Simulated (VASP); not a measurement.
# C (P6_3/mcm) in VASP: single point with PBE

Aim: the single point of C with PBE.

Program: VASP 6.6.1. These are calculated values, not measurements. Logs are shortened: lines on timing, memory, paths and dates and some standing lists are left out, and cuts for length are marked.

## 1. The cell of the first run

It takes space group P6_3/mcm (No. 193, hexagonal). The conventional cell has a = 8.096 Å, b = 8.096 Å, c = 2.468 Å, α = 90.00°, β = 90.00°, γ = 120.00°. C (site symmetry m) has 3 C at 1.43 to 1.44 Å within 1.9 Å.

## 2. Single point, PBE

The input, POSCAR:

```
C
1.0
    8.0957295877      0.0000000000      0.0000000000
   -4.0478647938      7.0111074851      0.0000000000
    0.0000000000      0.0000000000      2.4680283834
C
12
Direct
    0.8974325029      0.7046561231      0.7500000000
    0.8072236202      0.7046561231      0.2500000000
    0.1927763798      0.8974325029      0.2500000000
    0.8072236202      0.1025674971      0.7500000000
    0.1025674971      0.8072236202      0.7500000000
    0.7046561231      0.8072236202      0.2500000000
    0.2953438769      0.1025674971      0.2500000000
    0.1927763798      0.2953438769      0.7500000000
    0.1025674971      0.2953438769      0.2500000000
    0.7046561231      0.8974325029      0.7500000000
    0.8974325029      0.1927763798      0.2500000000
    0.2953438769      0.1927763798      0.7500000000
```

The input, INCAR.step1:

```
ALGO     = Normal         # electronic algorithm
EDIFF    = 1E-6           # SCF threshold, eV
ENCUT    = 520            # plane-wave cutoff, eV
GGA      = PE             # functional
ISIF     = 2              # what is computed and relaxed
ISMEAR   = 0              # smearing method
LASPH    = True           # aspherical terms in the spheres
LCHARG   = True           # write CHGCAR
LREAL    = False          # projectors in reciprocal space
LWAVE    = False          # write WAVECAR
NBANDS   = 36             # bands
NELM     = 100            # most SCF steps
PREC     = Accurate       # precision mode
SIGMA    = 0.1            # smearing width, eV
```

The input, KPOINTS.step1:

```
k-points
0
Gamma
  6 6 16
```

The input, INCAR.step2:

```
ALGO     = Normal         # electronic algorithm
EDIFF    = 1E-6           # SCF threshold, eV
ENCUT    = 520            # plane-wave cutoff, eV
GGA      = PE             # functional
ICHARG   = 11             # starting density
ISIF     = 2              # what is computed and relaxed
ISMEAR   = -5             # smearing method
LASPH    = True           # aspherical terms in the spheres
LCHARG   = False          # write CHGCAR
LORBIT   = 11             # projections on sites
LREAL    = False          # projectors in reciprocal space
LWAVE    = False          # write WAVECAR
NEDOS    = 2001           # points of the DOS
NELM     = 100            # most SCF steps
PREC     = Accurate       # precision mode
SIGMA    = 0.1            # smearing width, eV
```

The input, KPOINTS.step2:

```
k-points
0
Gamma
  9 9 24
```

Potentials or basis: VASP PAW PBE potentials, release 64 (C).

Launch:

```sh
> cat potpaw_PBE.64/C/POTCAR > POTCAR
> cp INCAR.step1 INCAR
> cp KPOINTS.step1 KPOINTS
> mpirun -np 1 vasp_std > vasp.out
> cp INCAR.step2 INCAR
> cp KPOINTS.step2 KPOINTS
> mpirun -np 1 vasp_std > vasp.out
```

OUTCAR:

```text
EDIFF = 1E-6
   ENCUT = 520
   GGA = PE
   ICHARG = 11
   ISIF = 2
   ISMEAR = -5
   LASPH = True
   LORBIT = 11
   LREAL = False
   NELM = 100
   PREC = Accurate

 ion  position               nearest neighbor table
   1  0.897  0.705  0.750-   2 1.43   2 1.43   5 1.44
   2  0.807  0.705  0.250-   1 1.43   1 1.43   6 1.44
   3  0.193  0.897  0.250-   5 1.43   5 1.43   7 1.44
   4  0.807  0.103  0.750-  11 1.43  11 1.43  10 1.44
   5  0.103  0.807  0.750-   3 1.43   3 1.43   1 1.44
   6  0.705  0.807  0.250-  10 1.43  10 1.43   2 1.44
   7  0.295  0.103  0.250-  12 1.43  12 1.43   3 1.44
   8  0.193  0.295  0.750-   9 1.43   9 1.43  12 1.44
   9  0.103  0.295  0.250-   8 1.43   8 1.43  11 1.44
  10  0.705  0.897  0.750-   6 1.43   6 1.43   4 1.44
  11  0.897  0.193  0.250-   4 1.43   4 1.43   9 1.44
  12  0.295  0.193  0.750-   7 1.43   7 1.43   8 1.44

  LATTYP: Found a hexagonal cell.
 ALAT       =     8.0957295877
 C/A-ratio  =     0.3048555855

  Lattice vectors:

 A1 = (   8.0957295877,   0.0000000000,   0.0000000000)
 A2 = (  -4.0478647938,   7.0111074851,   0.0000000000)
 A3 = (   0.0000000000,   0.0000000000,   2.4680283834)

Analysis of symmetry for initial positions (statically):
=====================================================================
 Subroutine PRICEL returns:
 Original cell was already a primitive cell.

 Routine SETGRP: Setting up the symmetry group for a
 hexagonal supercell.

 Subroutine GETGRP returns: Found 24 space group operations
 (whereof 12 operations were pure point group operations)
 out of a pool of 24 trial point group operations.

The static configuration has the point symmetry D_3d.
 The point group associated with its full space group is D_6h.

Analysis of symmetry for dynamics (positions and initial velocities):
=====================================================================
 Subroutine PRICEL returns:
 Original cell was already a primitive cell.

 Routine SETGRP: Setting up the symmetry group for a
 hexagonal supercell.

 Subroutine GETGRP returns: Found 24 space group operations
 (whereof 12 operations were pure point group operations)
 out of a pool of 24 trial point group operations.

The dynamic configuration has the point symmetry D_3d.
 The point group associated with its full space group is D_6h.

 Subroutine INISYM returns: Found 24 space group operations
 (whereof 12 operations are pure point group operations),
 and found     1 'primitive' translations

----------------------------------------------------------------------------------------

                                     Primitive cell

  volume of cell :     140.0854

  direct lattice vectors                    reciprocal lattice vectors
     8.095729588  0.000000000  0.000000000     0.123521912  0.071315409  0.000000000
    -4.047864794  7.011107485  0.000000000     0.000000000  0.142630819  0.000000000
     0.000000000  0.000000000  2.468028383     0.000000000  0.000000000  0.405181726

  length of vectors
     8.095729588  8.095729588  2.468028383     0.142630819  0.142630819  0.405181726

  position of ions in fractional coordinates (direct lattice)
     0.897432503  0.704656123  0.750000000
     0.807223620  0.704656123  0.250000000
     0.192776380  0.897432503  0.250000000
     0.807223620  0.102567497  0.750000000
     0.102567497  0.807223620  0.750000000
     0.704656123  0.807223620  0.250000000
     0.295343877  0.102567497  0.250000000
     0.192776380  0.295343877  0.750000000
     0.102567497  0.295343877  0.250000000
     0.704656123  0.897432503  0.750000000
     0.897432503  0.192776380  0.250000000
     0.295343877  0.192776380  0.750000000

  ion indices of the primitive-cell ions
   primitive index   ion index
                 1           1
                 2           2
                 3           3
                 4           4
                 5           5
                 6           6
                 7           7
                 8           8
                 9           9
                10          10
                11          11
                12          12

----------------------------------------------------------------------------------------

 KPOINTS: k-points

Automatic generation of k-mesh.
 Grid dimensions read from file:
 generate k-points for:    9    9   24

 Generating k-lattice:

  Cartesian coordinates                     Fractional coordinates (reciprocal lattice)
     0.013724657  0.007923934  0.000000000     0.111111111  0.000000000  0.000000000
     0.000000000  0.015847869  0.000000000     0.000000000  0.111111111  0.000000000
     0.000000000  0.000000000  0.016882572     0.000000000  0.000000000  0.041666667

  Length of vectors
     0.015847869  0.015847869  0.016882572

  Shift w.r.t. Gamma in fractional coordinates (k-lattice)
     0.000000000  0.000000000  0.000000000

 TETIRR: Found   1968 inequivalent tetrahedra from    11664

 Subroutine IBZKPT returns following result:
 ===========================================

 Found    156 irreducible k-points:

 Following reciprocal coordinates:
            Coordinates               Weight
  0.000000  0.000000  0.000000      1.000000
  0.111111 -0.000000  0.000000      6.000000
  0.222222 -0.000000  0.000000      6.000000
  0.333333  0.000000  0.000000      6.000000
  0.444444 -0.000000  0.000000      6.000000
  0.111111  0.111111  0.000000      6.000000
[... 16 lines left out ...]
  0.333333  0.222222  0.041667     24.000000
  0.333333  0.333333  0.041667      4.000000
 [... further k-points ...]
   k-points           NKPTS =    156   k-points in BZ     NKDIM =    156   number of bands    NBANDS=     31
   number of dos      NEDOS =   2001   number of ions     NIONS =     12
   total plane-waves  NPLWV =  64800
   dimension x,y,z NGX =    60 NGY =   60 NGZ =   18
   dimension x,y,z NGXF=   120 NGYF=  120 NGZF=   36
   ions per type =              12
   NGX,Y,Z   is equivalent  to a cutoff of  12.32, 12.32, 12.12 a.u.
   NGXF,Y,Z  is equivalent  to a cutoff of  24.64, 24.64, 24.25 a.u.
 SYSTEM =  unknown system
   PREC   = accura    normal or accurate (medium, high low for compatibility)
   ISTART =      0    job   : 0-new  1-cont  2-samecut
   ICHARG =     11    charge: 1-file 2-atom 10-const
   ISPIN  =      1    spin polarized calculation?
   LNONCOLLINEAR =      F non collinear calculations
   LSORBIT =      F    spin-orbit coupling
   LASPH  =      T    aspherical Exc in radial PAW
   ENCUT  =  520.0 eV  38.22 Ry    6.18 a.u.  15.05 15.05  4.59*2*pi/ulx,y,z
   NELM   =    100;   NELMIN=  2; NELMDL=  0     # of ELM steps
   EDIFF  = 0.1E-05   stopping-criterion for ELM
   LREAL  =      F    real-space projection
   EDIFFG = 0.1E-04   stopping-criterion for IOM
   NSW    =      0    number of steps for IOM
   IBRION =     -1    ionic relax: 0-MD 1-quasi-New 2-CG
   NFREE  =      0    steps in history (QN), initial steepest desc. (CG)
   ISIF   =      2    stress and relaxation
   ISYM   =      2    0-nonsym 1-usesym 2-fastsym
   POTIM  = 0.5000    time-step for ionic-motion
   TEBEG  =    0.0;   TEEND  =   0.0 temperature during run
   PSTRESS=    0.0 pullay stress
   NELECT =      48.0000    total number of electrons
   NUPDOWN=      -1.0000    fix difference up-down
   EMIN   =  10.00;   EMAX   =-10.00  energy-range for DOS
   EFERMI =   0.00;   METHOD = LEGACY
   ISMEAR =    -5;   SIGMA  =   0.10  broadening in eV -4-tet -1-fermi 0-gaus
   EFERMI_NEDOS =   21; number of points for ismear=-14 and -15
   IALGO  =     38    algorithm
   IMIX   =      4    mixing-type and parameters
     AMIX     =   0.40;   BMIX     =  1.00
     AMIX_MAG =   1.60;   BMIX_MAG =  1.00
  volume/ion in A,a.u.               =      11.67        78.78
  Fermi-wavevector in a.u.,A,eV,Ry     =   1.145577  2.164827 17.855563  1.312347
  Thomas-Fermi vector in A             =   2.282265
   LORBIT       =     11    0 simple, 1 ext, 2 COOP (PROOUT), +10 PAW based schemes
   GGA     = PE    functional components
   LHFCALC =     F    Hartree Fock is set to
   AEXX    =    0.0000 exact exchange contribution
   IVDW    =     0    specifies the selected vdW correction
   LEPSILON=     F    determine dielectric tensor
   LRPA    =     F    only Hartree local field effects (RPA)
 non-spin polarized calculation
 Fermi weights with tetrahedron method with Bloechl corrections
  energy-cutoff  :      520.00
  volume of cell :      140.09
 maximum number of plane-waves:      3811

 number of electron      48.0000012 magnetization

 Free energy of the ion-electron system (eV)
  ---------------------------------------------------
  ext. energy  EPLUGINS =         0.00000000
  ---------------------------------------------------
  free energy    TOTEN  =      -104.94877425 eV

  energy without entropy =     -104.94877425  energy(sigma->0) =     -104.94877425

 E-fermi :   2.7687     XC(G=0):  -8.5356

 val. band max:        2.7606795376   @ k =   0.2222   0.1111   0.2917
 cond. band min:       2.7885333727   @ k =   0.2222  -0.0000   0.2917
 fundamental gap:      0.0278538351
 Fermi energy:         2.7687488641

 k-point     1 :       0.0000    0.0000    0.0000
  band No.  band energies     occupation
      1     -17.5095      2.00000
      2     -16.5626      2.00000
      3     -16.5624      2.00000
      4     -14.2698      2.00000
      5     -14.2697      2.00000
      6     -11.7352      2.00000
[... 23 lines left out ...]
     30       7.0917      0.00000
     31       7.0918      0.00000

 k-point     2 :       0.1111   -0.0000    0.0000
  band No.  band energies     occupation
      1     -17.5085      2.00000
      2     -16.5641      2.00000
      3     -16.5630      2.00000
      4     -14.2700      2.00000
      5     -14.2681      2.00000
      6     -11.7330      2.00000
[... 740 lines left out ...]
 k-point    24 :       0.3333    0.3333    0.0417
  band No.  band energies     occupation
      1     -17.4685      2.00000
      2     -16.5419      2.00000
      3     -16.5417      2.00000
      4     -14.2334      2.00000
      5     -14.2333      2.00000
      6     -11.6864      2.00000
[... 23 lines left out ...]
     30       7.4097      0.00000
     31       7.7031      0.00000

 [... further k-points ...]
[... 5 lines left out ...]
  --------------------------------------------------------------------------------------
  -------------------------------------------------------------------------------------
  Total        0.2051838      0.2051838      0.5720584      0.0000000      0.0000000      0.0000000
  in kB        2.3467180      2.3467180      6.5427182      0.0000000      0.0000000      0.0000000
  external PRESSURE =       3.7453847 kB  Pullay stress =       0.0000000 kB

 VOLUME and BASIS-vectors are now :
 -----------------------------------------------------------------------------
  energy-cutoff  :      520.00
  volume of cell :      140.09
      direct lattice vectors                 reciprocal lattice vectors
     8.095729588  0.000000000  0.000000000     0.123521912  0.071315409  0.000000000
    -4.047864794  7.011107485  0.000000000     0.000000000  0.142630819  0.000000000
     0.000000000  0.000000000  2.468028383     0.000000000  0.000000000  0.405181726

 POSITION                                       TOTAL-FORCE (eV/Angst)
 -----------------------------------------------------------------------------------
      4.41302      4.94042      1.85102         0.017152     -0.023959      0.000000
      3.68271      4.94042      0.61701        -0.017152     -0.023959     -0.000000
     -2.07202      6.29200      0.61701         0.029325      0.002874      0.000000
      6.11988      0.71911      1.85102        -0.029325     -0.002874     -0.000000
     -2.43717      5.65953      1.85102         0.012173     -0.026834      0.000000
      2.43717      5.65953      0.61701        -0.012173     -0.026834      0.000000
      1.97584      0.71911      0.61701         0.029325     -0.002874     -0.000000
      0.36515      2.07069      1.85102         0.017152      0.023959      0.000000
     -0.36515      2.07069      0.61701        -0.017152      0.023959     -0.000000
      2.07202      6.29200      1.85102        -0.029325      0.002874      0.000000
      6.48504      1.35158      0.61701        -0.012173      0.026834     -0.000000
      1.61069      1.35158      1.85102         0.012173      0.026834      0.000000
 -----------------------------------------------------------------------------------
    total drift:                                0.000000      0.000000      0.000000

  FREE ENERGIE OF THE ION-ELECTRON SYSTEM (eV)
  ---------------------------------------------------
  free  energy   TOTEN  =      -104.9487742542 eV

  energy  without entropy=     -104.9487742542  energy(sigma->0) =     -104.94877425

 total charge

# of ion       s       p       d       tot
------------------------------------------
    1        0.858   1.757   0.000   2.615
    2        0.858   1.757   0.000   2.615
    3        0.858   1.757   0.000   2.615
    4        0.858   1.757   0.000   2.615
    5        0.858   1.757   0.000   2.615
    6        0.858   1.757   0.000   2.615
    7        0.858   1.757   0.000   2.615
    8        0.858   1.757   0.000   2.615
    9        0.858   1.757   0.000   2.615
   10        0.858   1.757   0.000   2.615
   11        0.858   1.757   0.000   2.615
   12        0.858   1.757   0.000   2.615
--------------------------------------------------
tot         10.293  21.086   0.000  31.379
```

It took 9.8 min on 1 thread of Intel Xeon 8259CL, shared host; peak memory 0.55 GiB.

What came out:

```
Valence electrons inside the program's atomic spheres : C 2.62
```

Levels at points of the mesh, in eV from the valence-band top:
```tsv
k point	band 21	band 22	band 23	band 24	band 25	band 26	band 27	band 28
(0.00, 0.00, 0.00)	-3.99	-3.53	-3.18	-1.69	1.65	3.39	3.49	3.49
(0.00, 0.00, 0.50)	-2.55	-2.55	-2.55	-2.55	1.05	1.05	1.05	1.05
```

Caveat: this functional lacks dispersion, which binds layers or chains, so the pressure and a relaxed spacing across them are unreliable.
